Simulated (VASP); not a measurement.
Write the native input for VASP 6.6.1 that does the following.

| Item | Value |
| --- | --- |
| Task | single point |
| Functional | PBEsol |
| Potentials or basis | VASP PAW PBE potentials, release 64 (Cm, As) |
| Cutoff | 520 eV |
| k mesh | 10 × 10 × 10 |
| Occupations | gaussian, width 0.05 eV |
| Spin | collinear spin |
| Starting moments | [7.32, 0.0] μB |
| Dipole correction | no |
| Further INCAR settings | ALGO = Normal; EDIFF = 1e-06; NBANDS = 22 |

The structure of CmAs lies in POSCAR:

```
CmAs
1.0
    2.0578044366      1.1880739454      3.3588831957
   -2.0578044366      1.1880739454      3.3588831957
    0.0000000000     -2.3761478908      3.3588831957
Cm As
1 1
Direct
    0.5000000000      0.5000000000      0.5000000000
    0.0000000000      0.0000000000      0.0000000000
```

One way to write it, as run:

INCAR

```
SYSTEM = CmAs
PREC = Accurate ; ENCUT = 520
EDIFF = 1E-6 ; ISMEAR = 0
SIGMA = 0.05 ; LREAL = .FALSE.
LASPH = .TRUE. ; NELM = 150
ALGO = Normal ; ISIF = 2
LWAVE = .FALSE. ; LCHARG = .TRUE.
ISPIN = 2 ; MAGMOM = 7.32 0
LORBIT = 11 ; LMAXMIX = 6
GGA = PS ; LELF = .TRUE.
LVHAR = .TRUE. ; NBANDS = 22
```

KPOINTS

```
Automatic mesh
0
G
  10 10 10
  0 0 0
```

Potentials or basis: VASP PAW PBE potentials, release 64 (Cm, As).

Launch:

```bash
$ cat potpaw_PBE.64/Cm/POTCAR potpaw_PBE.64/As/POTCAR > POTCAR
$ mpirun -np 1 vasp_std > vasp.out
```

It gave:

```
Pressure                                              : -0.5 GPa
Net moment                                            : 6.93 μB per cell
Site moments                                          : Cm +6.71; As -0.09 μB
Valence electrons inside the program's atomic spheres : Cm 16.16; As 2.88
```

Caveat: the magnetic or orbital state may not be the lowest; the PAW data sets were made with another functional, which shifts forces and pressure a little.

Run time: 5.2 min on 1 thread of Intel(R) Xeon(R) Platinum 8259CL CPU @ 2.50GHz (Skylake/Cascade Lake) (shared host), peak memory 0.38 GiB.
